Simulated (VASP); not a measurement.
K3Li5Cl8: single point with PBE

The system is K3Li5Cl8.

```xyz
16
Lattice="7.3493 0.0647 0.7006 0.0520 7.4033 0.2870 0.6765 0.2606 7.7326" Properties=species:S:1:pos:R:3 pbc="T T T"
Li    1.4148    1.5391    0.5850
Li    5.3134    3.8624    1.8648
Li    0.5418    2.3282    4.1004
Li    4.5382    3.0964    5.6117
Li    4.7318    0.7438    7.5690
Cl    4.2402    3.0300    8.1184
Cl    7.8831    3.4649    8.4849
Cl    6.2254    4.2454    4.2582
Cl    2.5439    3.8324    4.4445
Cl    1.4201    0.5613    2.7388
Cl    2.6160    7.4792    7.0425
Cl    4.8983    6.1314    1.3837
Cl    5.9383    1.0962    5.6060
K     1.6532    5.1155    1.6298
K     4.0790    6.7641    4.2721
K     7.6559    5.8948    6.5257
```

* Program: VASP 6.6.1
* Task: single point
* Functional: PBE
* Potentials or basis: VASP PAW PBE potentials, release 64 (Li_sv, Cl, K_sv)
* Cutoff: 520 eV
* k mesh: 3 × 3 × 3
* Occupations: gaussian, width 0.02 eV
* Spin: no spin polarisation

| Quantity | Value |
| --- | --- |
| Largest force | 0.031 eV/Å |
| Band gap on the k mesh | 5.13 eV |

Forces on the atoms (eV/Å):
```
Li   0.001  0.001 -0.005
Li   0.006 -0.007 -0.009
Li   0.009  0.003  0.001
Li  -0.005  0.007  0.000
Li  -0.002  0.004 -0.007
Cl   0.000 -0.019  0.001
Cl  -0.002  0.006 -0.002
Cl  -0.024 -0.019 -0.005
Cl  -0.002 -0.009  0.008
Cl  -0.017  0.005  0.020
Cl   0.011  0.023  0.009
Cl   0.019  0.000 -0.017
Cl   0.004  0.005  0.002
K    0.003  0.007  0.000
K   -0.008 -0.002  0.004
K    0.008 -0.004 -0.001
```

Levels at points of the mesh, in eV from the valence-band top:
```
           k point  band 46  band 47  band 48  band 49  band 50  band 51  band 52  band 53
(0.00, 0.00, 0.00)    -0.16    -0.11    -0.08     0.00     5.13     6.87     7.24     7.41
```

It took 12 min on 1 thread of Intel(R) Xeon(R) Processor (Emerald Rapids), on a shared host, peak memory 0.57 GiB.
